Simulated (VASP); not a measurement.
Sn8BO16 (a cell with a defect), 25 atoms in the cell. The cell holds a defect, 25 atoms: a = 6.827 Å, b = 6.827 Å, c = 6.476 Å, α = 90.00°, β = 90.00°, γ = 90.00°. 

| Property | Result |
| --- | --- |
| Program | VASP 6.6.1 |
| Task | single point |
| Functional | PBE |
| Potentials or basis | VASP PAW PBE potentials, release 64 (Sn_d, O, B) |
| Cutoff | 520 eV |
| k mesh | 1 × 1 × 1, shifted |
| Occupations | gaussian, width 0.01 eV |
| Spin | no spin polarisation |
| Dipole correction | no |
| Charge | 3 |
| Further INCAR settings | ALGO = Normal; EDIFF = 1e-06; NBANDS = 124; NELECT = 208.0 |

Potentials or basis: VASP PAW PBE potentials, release 64 (Sn_d, O, B).

Launch:

```bash
$ cat potpaw_PBE.64/Sn_d/POTCAR potpaw_PBE.64/O/POTCAR potpaw_PBE.64/B/POTCAR > POTCAR
$ mpirun -np 1 vasp_std > vasp.out
```

Hardware: 1 thread of Intel Xeon 8481C (shared host).

**Question.** Estimate the wall time of this run.

**Answer.** Wall time 6 min on 1 thread of Intel Xeon 8481C, with other jobs on the host, peak memory 0.4 GiB. Counts: scf iterations 16, k points 4.
